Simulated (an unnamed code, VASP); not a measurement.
# Two plane-wave programs on La3Si2O

```
La Si O
1.0
     3.71838   -7.32486    0.00000
     3.71838    7.32486    0.00000
     0.00000    0.00000    4.36085
La Si O
3 2 1
Direct
  0.00000 0.50000 0.00000
  0.50000 0.00000 0.00000
  0.50000 0.50000 0.00000
  0.66520 0.33480 0.50000
  0.33480 0.66520 0.50000
  0.50000 0.50000 0.50000
```

Alike in both runs: functional PBE; k mesh 6 × 6 × 8; occupations gaussian, width 0.1 eV; no spin polarisation.

The unnamed code relaxed the structure, and its values are those at the end. VASP's run is a single point on that final structure, the one shown.

```csv
,VASP,unnamed code
version,VASP 6.6.1,unnamed code
potentials or method,"VASP PAW PBE potentials, release 64 (La, Si, O)","scalar-relativistic, plane waves, PAW"
plane-wave cutoff (eV),520,420
valence electrons in the cell,47,47
```

|  | VASP | unnamed code | unnamed code less VASP |
| --- | --- | --- | --- |
| gap on the k mesh at the Fermi level (eV) | none | none | - |
| pressure (GPa) | 0.0 | 0.0 | +0.06 |

A gap of «none» marks a metal or a gap that the smearing closes.

Neither program's run includes spin-orbit coupling.

How long it took:

- unnamed code: 257 s of wall time on 1 thread of an Arm Neoverse V1, started by `dft run input.yaml --threads 1 --pin off --max-ram 2560MiB --backend cpu --events-out ev --progress --plain --runs-dir out`.

Each time is that of a single run on a shared host, so it is rough. The unnamed code's time covers its whole relaxation, of 6 steps. The unnamed code was a development build. These times show the scale of the cost.
